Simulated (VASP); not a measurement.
# ErCl (P4/mmm) in VASP: relaxation of cell and atoms with PBE

Aim: the relaxation of cell and atoms of ErCl with PBE.

Everything below comes from runs of VASP 6.6.1. Logs are shortened: lines on timing, memory, paths and dates and some standing lists are left out, and cuts for length are marked.

## Step 1: The cell of the first run

The typed cell holds 2 atoms: a = 3.458 Å, b = 3.458 Å, c = 3.455 Å, α = 90.00°, β = 90.00°, γ = 90.00°.

The cell was generated, and may not be a known phase.

## Step 2: Relaxation of cell and atoms, PBE

File INCAR:

```
SYSTEM = ErCl
PREC = Accurate
ENCUT = 500
EDIFF = 1E-7
ISMEAR = 0
SIGMA = 0.1
LREAL = .False.
LASPH = .True.
NELM = 200
ALGO = Normal
ISIF = 3
LWAVE = .False.
LCHARG = .False.
GGA = PE
IBRION = 2
NSW = 100
EDIFFG = -0.01
GGA_COMPAT = .False.
NELMIN = 4
LMAXMIX = 6
```

File KPOINTS:

```
regular mesh
0
Gamma
  16 16 16
  0 0 0
```

File POSCAR:

```
ErCl
1.0
    3.4576564611      0.0000000000      0.0000000000
    0.0000000000      3.4576564611      0.0000000000
    0.0000000000      0.0000000000      3.4547621427
Er Cl
1 1
Direct
    0.5000000000      0.5000000000      0.5000000000
    0.0000000000      0.0000000000      0.0000000000
```

Potentials or basis: VASP PAW PBE potentials, release 64 (Er_3, Cl), 4f in core.

On the command line:

```
$ cat potpaw_PBE.64/Er_3/POTCAR potpaw_PBE.64/Cl/POTCAR > POTCAR
$ mpirun -np 1 vasp_std > vasp.out
```

OUTCAR:

```text
SYSTEM = ErCl
   PREC = Accurate
   ENCUT = 500
   EDIFF = 1E-7
   ISMEAR = 0
   LREAL = .False.
   LASPH = .True.
   NELM = 200
   ISIF = 3
   GGA = PE
   IBRION = 2
   NSW = 100
   EDIFFG = -0.01
   NELMIN = 4

 ion  position               nearest neighbor table
   1  0.500  0.500  0.500-   2 2.99   2 2.99   2 2.99   2 2.99   2 2.99   2 2.99   2 2.99   2 2.99

   2  0.000  0.000  0.000-   1 2.99   1 2.99   1 2.99   1 2.99   1 2.99   1 2.99   1 2.99   1 2.99

  LATTYP: Found a simple tetragonal cell.
 ALAT       =     3.4576564611
 C/A-ratio  =     0.9991629248

  Lattice vectors:

 A1 = (   3.4576564611,   0.0000000000,   0.0000000000)
 A2 = (   0.0000000000,   3.4576564611,   0.0000000000)
 A3 = (   0.0000000000,   0.0000000000,   3.4547621427)

Analysis of symmetry for initial positions (statically):
=====================================================================
 Subroutine PRICEL returns:
 Original cell was already a primitive cell.

 Routine SETGRP: Setting up the symmetry group for a
 simple tetragonal supercell.

 Subroutine GETGRP returns: Found 16 space group operations
 (whereof 16 operations were pure point group operations)
 out of a pool of 16 trial point group operations.

The static configuration has the point symmetry D_4h.

Analysis of symmetry for dynamics (positions and initial velocities):
=====================================================================
 Subroutine PRICEL returns:
 Original cell was already a primitive cell.

 Routine SETGRP: Setting up the symmetry group for a
 simple tetragonal supercell.

 Subroutine GETGRP returns: Found 16 space group operations
 (whereof 16 operations were pure point group operations)
 out of a pool of 16 trial point group operations.

The dynamic configuration has the point symmetry D_4h.

 Subroutine INISYM returns: Found 16 space group operations
 (whereof 16 operations are pure point group operations),
 and found     1 'primitive' translations

----------------------------------------------------------------------------------------

                                     Primitive cell

  volume of cell :      41.3030

  direct lattice vectors                    reciprocal lattice vectors
     3.457656461  0.000000000  0.000000000     0.289213232  0.000000000  0.000000000
     0.000000000  3.457656461  0.000000000     0.000000000  0.289213232  0.000000000
     0.000000000  0.000000000  3.454762143     0.000000000  0.000000000  0.289455528

  length of vectors
     3.457656461  3.457656461  3.454762143     0.289213232  0.289213232  0.289455528

  position of ions in fractional coordinates (direct lattice)
     0.500000000  0.500000000  0.500000000
     0.000000000  0.000000000  0.000000000

  ion indices of the primitive-cell ions
   primitive index   ion index
                 1           1
                 2           2

----------------------------------------------------------------------------------------

 KPOINTS: regular mesh

Automatic generation of k-mesh.
 Grid dimensions read from file:
 generate k-points for:   16   16   16

 Generating k-lattice:

  Cartesian coordinates                     Fractional coordinates (reciprocal lattice)
     0.018075827  0.000000000  0.000000000     0.062500000  0.000000000  0.000000000
     0.000000000  0.018075827  0.000000000     0.000000000  0.062500000  0.000000000
     0.000000000  0.000000000  0.018090970     0.000000000  0.000000000  0.062500000

  Length of vectors
     0.018075827  0.018075827  0.018090970

  Shift w.r.t. Gamma in fractional coordinates (k-lattice)
     0.000000000  0.000000000  0.000000000

 Subroutine IBZKPT returns following result:
 ===========================================

 Found    405 irreducible k-points:

 Following reciprocal coordinates:
            Coordinates               Weight
  0.000000  0.000000  0.000000      1.000000
  0.062500  0.000000  0.000000      4.000000
  0.125000  0.000000  0.000000      4.000000
  0.187500  0.000000  0.000000      4.000000
  0.250000  0.000000  0.000000      4.000000
  0.312500  0.000000  0.000000      4.000000
[... 16 lines left out ...]
  0.437500  0.125000  0.000000      8.000000
  0.500000  0.125000  0.000000      4.000000
 [... further k-points ...]
   k-points           NKPTS =    405   k-points in BZ     NKDIM =    405   number of bands    NBANDS=     12
   number of dos      NEDOS =    301   number of ions     NIONS =      2
   total plane-waves  NPLWV =  21952
   dimension x,y,z NGX =    28 NGY =   28 NGZ =   28
   dimension x,y,z NGXF=    56 NGYF=   56 NGZF=   56
   ions per type =               1   1
   NGX,Y,Z   is equivalent  to a cutoff of  13.46, 13.46, 13.47 a.u.
   NGXF,Y,Z  is equivalent  to a cutoff of  26.93, 26.93, 26.95 a.u.
 SYSTEM =  ErCl
   PREC   = accura    normal or accurate (medium, high low for compatibility)
   ISTART =      0    job   : 0-new  1-cont  2-samecut
   ICHARG =      2    charge: 1-file 2-atom 10-const
   ISPIN  =      1    spin polarized calculation?
   LNONCOLLINEAR =      F non collinear calculations
   LSORBIT =      F    spin-orbit coupling
   LASPH  =      T    aspherical Exc in radial PAW
   ENCUT  =  500.0 eV  36.75 Ry    6.06 a.u.   6.30  6.30  6.30*2*pi/ulx,y,z
   NELM   =    200;   NELMIN=  4; NELMDL= -5     # of ELM steps
   EDIFF  = 0.1E-06   stopping-criterion for ELM
   LREAL  =      F    real-space projection
   EDIFFG = -.1E-01   stopping-criterion for IOM
   NSW    =    100    number of steps for IOM
   IBRION =      2    ionic relax: 0-MD 1-quasi-New 2-CG
   NFREE  =      1    steps in history (QN), initial steepest desc. (CG)
   ISIF   =      3    stress and relaxation
   ISYM   =      2    0-nonsym 1-usesym 2-fastsym
   POTIM  = 0.5000    time-step for ionic-motion
   TEBEG  =    0.0;   TEEND  =   0.0 temperature during run
   PSTRESS=    0.0 pullay stress
   NELECT =      16.0000    total number of electrons
   NUPDOWN=      -1.0000    fix difference up-down
   EMIN   =  10.00;   EMAX   =-10.00  energy-range for DOS
   EFERMI =   0.00;   METHOD = LEGACY
   ISMEAR =     0;   SIGMA  =   0.10  broadening in eV -4-tet -1-fermi 0-gaus
   EFERMI_NEDOS =   21; number of points for ismear=-14 and -15
   IALGO  =     38    algorithm
   IMIX   =      4    mixing-type and parameters
     AMIX     =   0.40;   BMIX     =  1.00
     AMIX_MAG =   1.60;   BMIX_MAG =  1.00
  volume/ion in A,a.u.               =      20.65       139.36
  Fermi-wavevector in a.u.,A,eV,Ry     =   1.193404  2.255207 19.377601  1.424213
  Thomas-Fermi vector in A             =   2.329419
   LORBIT       =      0    0 simple, 1 ext, 2 COOP (PROOUT), +10 PAW based schemes
   GGA     = PE    functional components
   LHFCALC =     F    Hartree Fock is set to
   AEXX    =    0.0000 exact exchange contribution
   IVDW    =     0    specifies the selected vdW correction
   LEPSILON=     F    determine dielectric tensor
   LRPA    =     F    only Hartree local field effects (RPA)
 conjugate gradient relaxation of ions
 non-spin polarized calculation
 Gauss-broadening in eV      SIGMA  =   0.10
  energy-cutoff  :      500.00
  volume of cell :       41.30
 maximum number of plane-waves:      1064
 NGX is ok and might be reduce to    28
   NGX = 13   NGY = 13   NGZ = 13

--------------------------------------- Ionic step        1  -------------------------------------------

 number of electron      15.9999998 magnetization

 Free energy of the ion-electron system (eV)
  ---------------------------------------------------
  ext. energy  EPLUGINS =         0.00000000
  ---------------------------------------------------
  free energy    TOTEN  =        -7.90659228 eV

  energy without entropy =       -7.90102952  energy(sigma->0) =       -7.90381090

------------------------ aborting loop because EDIFF is reached ----------------------------------------

  FORCE on cell =-STRESS in cart. coord.  units (eV):
  Direction    XX          YY          ZZ          XY          YZ          ZX
  --------------------------------------------------------------------------------------
  -------------------------------------------------------------------------------------
  Total        0.0461998      0.0461998      0.0638208      0.0000000     -0.0000000      0.0000000
  in kB        1.7921284      1.7921284      2.4756592      0.0000000     -0.0000000      0.0000000
  external PRESSURE =       2.0199720 kB  Pullay stress =       0.0000000 kB

 VOLUME and BASIS-vectors are now :
 -----------------------------------------------------------------------------
  energy-cutoff  :      500.00
  volume of cell :       41.30
      direct lattice vectors                 reciprocal lattice vectors
     3.457656461  0.000000000  0.000000000     0.289213232  0.000000000  0.000000000
     0.000000000  3.457656461  0.000000000     0.000000000  0.289213232  0.000000000
     0.000000000  0.000000000  3.454762143     0.000000000  0.000000000  0.289455528

 POSITION                                       TOTAL-FORCE (eV/Angst)
 -----------------------------------------------------------------------------------
      1.72883      1.72883      1.72738         0.000000      0.000000      0.000000
      0.00000      0.00000      0.00000         0.000000      0.000000      0.000000
 -----------------------------------------------------------------------------------
    total drift:                                0.000000      0.000000      0.000000

  FREE ENERGIE OF THE ION-ELECTRON SYSTEM (eV)
  ---------------------------------------------------
  free  energy   TOTEN  =        -7.9065922809 eV

  energy  without entropy=       -7.9010295210  energy(sigma->0) =       -7.90381090

--------------------------------------- Ionic step        2  -------------------------------------------

 number of electron      15.9999998 magnetization

 Free energy of the ion-electron system (eV)
  ---------------------------------------------------
  ext. energy  EPLUGINS =         0.00000000
  ---------------------------------------------------
  free energy    TOTEN  =        -7.90670462 eV

  energy without entropy =       -7.90100179  energy(sigma->0) =       -7.90385321

 E-fermi :   6.9769     XC(G=0): -10.6801

 val. band max:        6.9706668084   @ k =   0.1875   0.1875   0.4375
 cond. band min:       6.9784819121   @ k =   0.5000   0.1875   0.1875
 fundamental gap:      0.0078151037
 Fermi energy:         6.9769035433

 k-point     1 :       0.0000    0.0000    0.0000
  band No.  band energies     occupation
      1     -18.4845      2.00000
      2     -18.4845      2.00000
      3     -18.4833      2.00000
      4     -12.3150      2.00000
      5       0.8012      2.00000
      6       0.8012      2.00000
      7       0.8044      2.00000
      8       5.0209      2.00000
      9       5.0223      2.00000
     10       5.1550      2.00000
     11      10.4428      0.00000
     12      10.4440      0.00000

 k-point     2 :       0.0625    0.0000    0.0000
  band No.  band energies     occupation
      1     -18.5036      2.00000
      2     -18.4829      2.00000
      3     -18.4817      2.00000
      4     -12.2907      2.00000
      5       0.6117      2.00000
      6       0.7929      2.00000
      7       0.7961      2.00000
      8       5.0566      2.00000
      9       5.1574      2.00000
     10       5.3449      2.00000
     11      10.4312      0.00000
     12      10.4612      0.00000
[... 301 lines left out ...]
 k-point    23 :       0.4375    0.1250    0.0000
  band No.  band energies     occupation
      1     -18.9206      2.00000
      2     -18.5039      2.00000
      3     -18.4376      2.00000
      4     -11.6764      2.00000
      5      -1.9685      2.00000
      6       0.3157      2.00000
      7       0.6555      2.00000
      8       6.3289      2.00000
      9       8.5254      0.00000
     10       8.8772      0.00000
     11      10.0310      0.00000
     12      10.5841      0.00000

 k-point    24 :       0.5000    0.1250    0.0000
  band No.  band energies     occupation
      1     -18.9369      2.00000
      2     -18.5019      2.00000
      3     -18.4361      2.00000
      4     -11.6540      2.00000
      5      -2.0452      2.00000
      6       0.3152      2.00000
      7       0.6501      2.00000
      8       6.3737      2.00000
      9       8.7691      0.00000
     10       8.8726      0.00000
     11      10.2220      0.00000
     12      10.3569      0.00000

 [... further k-points ...]

------------------------ aborting loop because EDIFF is reached ----------------------------------------

  FORCE on cell =-STRESS in cart. coord.  units (eV):
  Direction    XX          YY          ZZ          XY          YZ          ZX
  --------------------------------------------------------------------------------------
  -------------------------------------------------------------------------------------
  Total        0.0039784      0.0039784      0.0125977      0.0000000     -0.0000000      0.0000000
  in kB        0.1537444      0.1537444      0.4868362      0.0000000     -0.0000000      0.0000000
  external PRESSURE =       0.2647750 kB  Pullay stress =       0.0000000 kB

 VOLUME and BASIS-vectors are now :
 -----------------------------------------------------------------------------
  energy-cutoff  :      500.00
  volume of cell :       41.46
      direct lattice vectors                 reciprocal lattice vectors
     3.461509678  0.000000000  0.000000000     0.288891291 -0.000000000 -0.000000000
     0.000000000  3.461509678 -0.000000000     0.000000000  0.288891291  0.000000000
     0.000000000 -0.000000000  3.460080548     0.000000000  0.000000000  0.289010613

 POSITION                                       TOTAL-FORCE (eV/Angst)
 -----------------------------------------------------------------------------------
      1.73075      1.73075      1.73004         0.000000     -0.000000      0.000000
      0.00000      0.00000      0.00000        -0.000000      0.000000      0.000000
 -----------------------------------------------------------------------------------
    total drift:                                0.000000      0.000000      0.000000

  FREE ENERGIE OF THE ION-ELECTRON SYSTEM (eV)
  ---------------------------------------------------
  free  energy   TOTEN  =        -7.9067046237 eV

  energy  without entropy=       -7.9010017939  energy(sigma->0) =       -7.90385321

 reached required accuracy - stopping structural energy minimisation
```

Run time: 2.1 min. Hardware: 1 thread of Intel Xeon 6975P-C (Granite Rapids), shared host; peak memory 0.34 GiB.

Results:

```yaml
Free_energy: -7.9067 eV
Relaxed_volume: 20.73 Å³/atom
Relaxed_cell: a = 3.462 Å, b = 3.462 Å, c = 3.460 Å, α = 90.00°, β = 90.00°, γ = 90.00°
Space_group_after_relaxing_to_0.1_Å: Pm-3m (No. 221)
Energy_gained_by_relaxing: 0.1 meV/atom
Ionic_steps: 2
Pressure_after_relaxing: 0.0 GPa
Band_gap_on_the_k_mesh: zero (bands 8 and 9 overlap by 4.80 eV)
```

Step by step:
```csv
step,energy change (eV),largest force (eV/Å),pressure (GPa),volume (Å³)
1,0.0000,0.0000,0.20,41.30
2,-0.0001,0.0000,0.03,41.46
```

Final structure:
```yaml
crystal:
  lattice:
    - [3.46151, 0.00000, 0.00000]
    - [0.00000, 3.46151, 0.00000]
    - [0.00000, 0.00000, 3.46008]
  atoms:
    - { symbol: Er, position: [0.50000, 0.50000, 0.50000] }
    - { symbol: Cl, position: [0.00000, 0.00000, 0.00000] }
```

Levels at points of the mesh, in eV from the Fermi level:
```tsv
k point	band 5	band 6	band 7	band 8	band 9	band 10	band 11	band 12
(0.00, 0.00, 0.00)	-6.18	-6.18	-6.17	-1.96	-1.95	-1.82	3.47	3.47
(0.50, 0.00, 0.00)	-9.20	-6.41	-6.40	-0.69	1.97	2.55	3.70	3.70
(0.50, 0.50, 0.00)	-7.83	-7.83	-5.82	-2.10	0.02	1.20	1.20	5.70
(0.00, 0.00, 0.50)	-9.20	-6.40	-6.40	-0.69	1.97	2.55	3.69	3.69
(0.50, 0.00, 0.50)	-7.83	-7.83	-5.82	-2.10	0.02	1.19	1.19	5.71
(0.50, 0.50, 0.50)	-8.40	-8.40	-8.40	2.84	2.84	2.84	3.69	3.70
```

Caveat: spin-orbit coupling is left out, which moves the levels of the heavy elements; the 4f electrons are frozen in the core, so they carry no moment and show no levels; the run has no spin polarisation. With open d or f shells a metallic result of PBE can be an artefact of self-interaction; +U or a hybrid may open a gap.
